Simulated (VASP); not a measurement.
**ZnSe: single point with PBEsol**

The system is ZnSe.

```
Zn Se
1.0
     0.04678    2.82124    2.82124
     2.82124    0.04678    2.82124
     2.82124    2.82124    0.04678
Zn Se
1 1
Direct
  0.00149 0.00149 0.00149
  0.24851 0.24851 0.24851
```

- Program: VASP 6.6.1
- Task: single point
- Functional: PBEsol
- Potentials or basis: VASP PAW PBE potentials, release 64 (Zn, Se)
- Cutoff: 500 eV
- k mesh: 6 × 6 × 6
- Occupations: gaussian, width 0.01 eV
- Spin: no spin polarisation
- Dipole correction: no
- Further INCAR settings: ALGO = Normal; EDIFF = 1e-06; NBANDS = 16

* Pressure: 1.7 GPa
* Largest force: 0.004 eV/Å
* Band gap on the k mesh: 1.26 eV

Forces on the atoms (eV/Å):
```
Zn   0.002  0.002  0.002
Se  -0.002 -0.002 -0.002
```

Stress tensor (GPa, compression positive):
```
 1.69 -0.69 -0.69
-0.69  1.69 -0.69
-0.69 -0.69  1.69
```

Levels at points of the mesh, in eV from the valence-band top:
```csv
k point,band 7,band 8,band 9,band 10,band 11,band 12
"(0.00, 0.00, 0.00)",-0.17,0.00,0.00,1.26,5.47,5.77
"(0.50, 0.00, 0.00)",-5.57,-1.08,-0.96,2.39,6.16,6.23
"(0.50, 0.50, 0.00)",-5.01,-2.49,-2.31,2.66,3.33,10.75
"(0.50, 0.50, 0.50)",-5.65,-0.89,-0.89,2.65,6.38,6.38
```

Run time: 39 s on 1 thread of Intel Xeon 8259CL, on a shared host, peak memory 0.18 GiB.

Caveat: the PAW data sets were made with another functional, which shifts forces and pressure a little.
